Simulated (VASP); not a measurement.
# MoSeS (l.b) in VASP: single point with LDA

Aim: the single point of MoSeS (l.b) with LDA.

Program: VASP 6.6.1. These are calculated values, not measurements. Logs are shortened: lines on timing, memory, paths and dates and some standing lists are left out, and cuts for length are marked.

### Step 1. The cell of the first run

The cell holds a slab with vacuum, 3 atoms: a = 3.151 Å, b = 3.151 Å, c = 24.320 Å, α = 90.00°, β = 90.00°, γ = 120.00°.

### Step 2. Single point, LDA

The input, INCAR:

```
  PREC = Accurate
  ENCUT = 400
  EDIFF = 1E-6
  ISMEAR = 0
  SIGMA = 0.04
  LREAL = F
  LASPH = T
  NELM = 120
  ALGO = Normal
  ISIF = 2
  LWAVE = F
  LCHARG = F
  LDIPOL = T
  IDIPOL = 3
  DIPOL = 0.5 0.5 0.623
  GGA = CA
  NBANDS = 20
  GGA_COMPAT = F
  NELMDL = -8
```

The input, KPOINTS:

```
regular mesh
0
Gamma
  12 12 1
```

The input, POSCAR:

```
MoSeS
1.0
    3.1506981807      0.0000000000      0.0000000000
   -1.5753490903      2.7285846641      0.0000000000
    0.0000000000      0.0000000000     24.3200000000
S Mo Se
1 1 1
Direct
    0.3333333333      0.6666666667      0.5577526200
    0.6666666667      0.3333333333      0.6207534569
    0.3333333333      0.6666666667      0.6907140145
```

Potentials or basis: VASP PAW LDA potentials, release 64 (S, Mo_sv, Se).

On the command line:

```
$ cat potpaw_LDA.64/S/POTCAR potpaw_LDA.64/Mo_sv/POTCAR potpaw_LDA.64/Se/POTCAR > POTCAR
$ mpirun -np 1 vasp_std > vasp.out
```

OUTCAR:

```text
PREC = Accurate
   ENCUT = 400
   EDIFF = 1E-6
   ISMEAR = 0
   LREAL = F
   LASPH = T
   NELM = 120
   ISIF = 2
   GGA = CA
   NELMDL = -8

 ion  position               nearest neighbor table
   1  0.333  0.667  0.558-   2 2.38   2 2.38   2 2.38
   2  0.667  0.333  0.621-   1 2.38   1 2.38   1 2.38   3 2.49   3 2.49   3 2.49
   3  0.333  0.667  0.691-   2 2.49   2 2.49   2 2.49

  LATTYP: Found a hexagonal cell.
 ALAT       =     3.1506981807
 C/A-ratio  =     7.7189240623

  Lattice vectors:

 A1 = (   3.1506981807,   0.0000000000,   0.0000000000)
 A2 = (  -1.5753490903,   2.7285846641,   0.0000000000)
 A3 = (   0.0000000000,   0.0000000000,  24.3200000000)

Analysis of symmetry for initial positions (statically):
=====================================================================
 Subroutine PRICEL returns:
 Original cell was already a primitive cell.

 Routine SETGRP: Setting up the symmetry group for a
 hexagonal supercell.

 Subroutine GETGRP returns: Found  6 space group operations
 (whereof  6 operations were pure point group operations)
 out of a pool of 24 trial point group operations.

The static configuration has the point symmetry C_3v.

Analysis of symmetry for dynamics (positions and initial velocities):
=====================================================================
 Subroutine PRICEL returns:
 Original cell was already a primitive cell.

 Routine SETGRP: Setting up the symmetry group for a
 hexagonal supercell.

 Subroutine GETGRP returns: Found  6 space group operations
 (whereof  6 operations were pure point group operations)
 out of a pool of 24 trial point group operations.

The dynamic configuration has the point symmetry C_3v.

 Subroutine INISYM returns: Found  6 space group operations
 (whereof  6 operations are pure point group operations),
 and found     1 'primitive' translations

----------------------------------------------------------------------------------------

                                     Primitive cell

  volume of cell :     209.0777

  direct lattice vectors                    reciprocal lattice vectors
     3.150698181  0.000000000  0.000000000     0.317389970  0.183245184  0.000000000
    -1.575349090  2.728584664  0.000000000     0.000000000  0.366490369  0.000000000
     0.000000000  0.000000000 24.320000000     0.000000000  0.000000000  0.041118421

  length of vectors
     3.150698181  3.150698181 24.320000000     0.366490369  0.366490369  0.041118421

  position of ions in fractional coordinates (direct lattice)
     0.333333333  0.666666667  0.557752620
     0.666666667  0.333333333  0.620753457
     0.333333333  0.666666667  0.690714015

  ion indices of the primitive-cell ions
   primitive index   ion index
                 1           1
                 2           2
                 3           3

----------------------------------------------------------------------------------------

 KPOINTS: regular mesh

Automatic generation of k-mesh.
 Grid dimensions read from file:
 generate k-points for:   12   12    1

 Generating k-lattice:

  Cartesian coordinates                     Fractional coordinates (reciprocal lattice)
     0.026449164  0.015270432  0.000000000     0.083333333  0.000000000  0.000000000
     0.000000000  0.030540864  0.000000000     0.000000000  0.083333333  0.000000000
     0.000000000  0.000000000  0.041118421     0.000000000  0.000000000  1.000000000

  Length of vectors
     0.030540864  0.030540864  0.041118421

  Shift w.r.t. Gamma in fractional coordinates (k-lattice)
     0.000000000  0.000000000  0.000000000

 Subroutine IBZKPT returns following result:
 ===========================================

 Found     19 irreducible k-points:

 Following reciprocal coordinates:
            Coordinates               Weight
  0.000000  0.000000  0.000000      1.000000
  0.083333  0.000000  0.000000      6.000000
  0.166667  0.000000  0.000000      6.000000
  0.250000  0.000000  0.000000      6.000000
  0.333333  0.000000  0.000000      6.000000
  0.416667 -0.000000  0.000000      6.000000
[... 11 lines left out ...]
  0.333333  0.250000  0.000000     12.000000
  0.333333  0.333333  0.000000      2.000000
   k-points           NKPTS =     19   k-points in BZ     NKDIM =     19   number of bands    NBANDS=     20
   number of dos      NEDOS =    301   number of ions     NIONS =      3
   total plane-waves  NPLWV =  92160
   dimension x,y,z NGX =    24 NGY =   24 NGZ =  160
   dimension x,y,z NGXF=    48 NGYF=   48 NGZF=  320
   ions per type =               1   1   1
   NGX,Y,Z   is equivalent  to a cutoff of  12.66, 12.66, 10.94 a.u.
   NGXF,Y,Z  is equivalent  to a cutoff of  25.33, 25.33, 21.87 a.u.
 SYSTEM =  unknown system
   PREC   = accura    normal or accurate (medium, high low for compatibility)
   ISTART =      0    job   : 0-new  1-cont  2-samecut
   ICHARG =      2    charge: 1-file 2-atom 10-const
   ISPIN  =      1    spin polarized calculation?
   LNONCOLLINEAR =      F non collinear calculations
   LSORBIT =      F    spin-orbit coupling
   LASPH  =      T    aspherical Exc in radial PAW
   ENCUT  =  400.0 eV  29.40 Ry    5.42 a.u.   5.14  5.14 39.66*2*pi/ulx,y,z
   NELM   =    120;   NELMIN=  2; NELMDL= -8     # of ELM steps
   EDIFF  = 0.1E-05   stopping-criterion for ELM
   LREAL  =      F    real-space projection
   EDIFFG = 0.1E-04   stopping-criterion for IOM
   NSW    =      0    number of steps for IOM
   IBRION =     -1    ionic relax: 0-MD 1-quasi-New 2-CG
   NFREE  =      0    steps in history (QN), initial steepest desc. (CG)
   ISIF   =      2    stress and relaxation
   ISYM   =      2    0-nonsym 1-usesym 2-fastsym
   POTIM  = 0.5000    time-step for ionic-motion
   TEBEG  =    0.0;   TEEND  =   0.0 temperature during run
   PSTRESS=    0.0 pullay stress
   NELECT =      26.0000    total number of electrons
   NUPDOWN=      -1.0000    fix difference up-down
   EMIN   =  10.00;   EMAX   =-10.00  energy-range for DOS
   EFERMI =   0.00;   METHOD = LEGACY
   ISMEAR =     0;   SIGMA  =   0.04  broadening in eV -4-tet -1-fermi 0-gaus
   EFERMI_NEDOS =   21; number of points for ismear=-14 and -15
   IALGO  =     38    algorithm
   IMIX   =      4    mixing-type and parameters
     AMIX     =   0.40;   BMIX     =  1.00
     AMIX_MAG =   1.60;   BMIX_MAG =  1.00
  volume/ion in A,a.u.               =      69.69       470.31
  Fermi-wavevector in a.u.,A,eV,Ry     =   0.817140  1.544171  9.084861  0.667718
  Thomas-Fermi vector in A             =   1.927535
   LORBIT       =      0    0 simple, 1 ext, 2 COOP (PROOUT), +10 PAW based schemes
   GGA     = CA    functional components
   LHFCALC =     F    Hartree Fock is set to
   AEXX    =    0.0000 exact exchange contribution
   IVDW    =     0    specifies the selected vdW correction
   LEPSILON=     F    determine dielectric tensor
   LRPA    =     F    only Hartree local field effects (RPA)
 non-spin polarized calculation
 Gauss-broadening in eV      SIGMA  =   0.04
  energy-cutoff  :      400.00
  volume of cell :      209.08
 maximum number of plane-waves:      3823
 NGX is ok and might be reduce to    24
   NGX = 11   NGY = 11   NGZ = 79

 dipolmoment           0.000000      0.000000      0.000012 electrons x Angstroem

 number of electron      25.9999996 magnetization

 dipolmoment           0.000000      0.000000     -0.033443 electrons x Angstroem

 Free energy of the ion-electron system (eV)
  ---------------------------------------------------
  ext. energy  EPLUGINS =         0.00000000
  ---------------------------------------------------
  free energy    TOTEN  =       -23.40202994 eV

  energy without entropy =      -23.40202994  energy(sigma->0) =      -23.40202994

 E-fermi :  -2.1531     XC(G=0):  -3.3671

 val. band max:       -2.5331803379   @ k =   0.3333   0.3333   0.0000
 cond. band min:      -0.8271814474   @ k =   0.1667   0.1667   0.0000
 fundamental gap:      1.7059988905
 Fermi energy:        -2.1531366144

 k-point     1 :       0.0000    0.0000    0.0000
  band No.  band energies     occupation
      1     -62.8784      2.00000
      2     -37.3025      2.00000
      3     -36.9885      2.00000
      4     -36.9885      2.00000
      5     -17.0725      2.00000
      6     -15.6410      2.00000
[... 12 lines left out ...]
     19       3.2161      0.00000
     20       3.3339      0.00000

 k-point     2 :       0.0833    0.0000    0.0000
  band No.  band energies     occupation
      1     -62.8754      2.00000
      2     -37.2965      2.00000
      3     -37.0177      2.00000
      4     -36.9951      2.00000
      5     -16.9615      2.00000
      6     -15.5849      2.00000
[... 12 lines left out ...]
     19       3.3768      0.00000
     20       3.4930      0.00000

 k-point     3 :       0.1667    0.0000    0.0000
  band No.  band energies     occupation
      1     -62.8672      2.00000
      2     -37.2802      2.00000
      3     -37.0970      2.00000
      4     -37.0130      2.00000
      5     -16.6435      2.00000
      6     -15.4248      2.00000
[... 12 lines left out ...]
     19       3.7832      0.00000
     20       3.9179      0.00000

 k-point     4 :       0.2500    0.0000    0.0000
  band No.  band energies     occupation
      1     -62.8560      2.00000
      2     -37.2579      2.00000
      3     -37.2039      2.00000
      4     -37.0376      2.00000
      5     -16.1654      2.00000
      6     -15.1867      2.00000
[... 314 lines left out ...]
 k-point    18 :       0.3333    0.2500    0.0000
  band No.  band energies     occupation
      1     -62.8294      2.00000
      2     -37.3395      2.00000
      3     -37.2097      2.00000
      4     -37.2047      2.00000
      5     -14.7569      2.00000
      6     -14.4221      2.00000
[... 12 lines left out ...]
     19       5.5107      0.00000
     20       6.5158      0.00000

 k-point    19 :       0.3333    0.3333    0.0000
  band No.  band energies     occupation
      1     -62.8279      2.00000
      2     -37.3074      2.00000
      3     -37.2596      2.00000
      4     -37.2017      2.00000
      5     -14.6705      2.00000
      6     -14.3576      2.00000
[... 12 lines left out ...]
     19       4.6405      0.00000
     20       6.8573      0.00000

------------------------ aborting loop because EDIFF is reached ----------------------------------------

 vacuum level on the upper side and lower side of the slab       (xc-potential included)        -0.352         0.335

  FORCE on cell =-STRESS in cart. coord.  units (eV):
  Direction    XX          YY          ZZ          XY          YZ          ZX
  --------------------------------------------------------------------------------------
  -------------------------------------------------------------------------------------
  Total        0.9088910      0.9088910      0.0147007      0.0000000      0.0000000     -0.0000000
  in kB        6.9648951      6.9648951      0.1126522      0.0000000      0.0000000     -0.0000000
  external PRESSURE =       4.6808141 kB  Pullay stress =       0.0000000 kB

 VOLUME and BASIS-vectors are now :
 -----------------------------------------------------------------------------
  energy-cutoff  :      400.00
  volume of cell :      209.08
      direct lattice vectors                 reciprocal lattice vectors
     3.150698181  0.000000000  0.000000000     0.317389970  0.183245184  0.000000000
    -1.575349090  2.728584664  0.000000000     0.000000000  0.366490369  0.000000000
     0.000000000  0.000000000 24.320000000     0.000000000  0.000000000  0.041118421

 POSITION                                       TOTAL-FORCE (eV/Angst)
 -----------------------------------------------------------------------------------
     -0.00000      1.81906     13.56454         0.000000      0.000000      0.022689
      1.57535      0.90953     15.09672        -0.000000      0.000000     -0.107584
     -0.00000      1.81906     16.79816         0.000000     -0.000000      0.084896
 -----------------------------------------------------------------------------------
    total drift:                               -0.000000      0.000000      0.000174

  FREE ENERGIE OF THE ION-ELECTRON SYSTEM (eV)
  ---------------------------------------------------
  free  energy   TOTEN  =       -23.4020299445 eV

  energy  without entropy=      -23.4020299445  energy(sigma->0) =      -23.40202994

 vacuum level on the upper side and lower side of the slab         2.944         3.648
```

It took 97 s on 1 thread of Intel Xeon 6975P-C, shared host; peak memory 0.26 GiB.

Results:

```
Free energy            : -23.4020 eV
Largest force          : 0.108 eV/Å
Band gap on the k mesh : 1.71 eV, indirect (least direct gap 1.88 eV)
```

Forces on the atoms (eV/Å):
```
S    0.000  0.000  0.023
Mo   0.000  0.000 -0.108
Se   0.000  0.000  0.085
```

Levels at points of the mesh, in eV from the valence-band top:
```tsv
k point	band 11	band 12	band 13	band 14	band 15	band 16
(0.00, 0.00, 0.00)	-1.08	-1.08	-0.24	3.09	3.09	3.48
(0.50, 0.00, 0.00)	-2.02	-0.66	-0.53	2.42	2.76	3.86
```
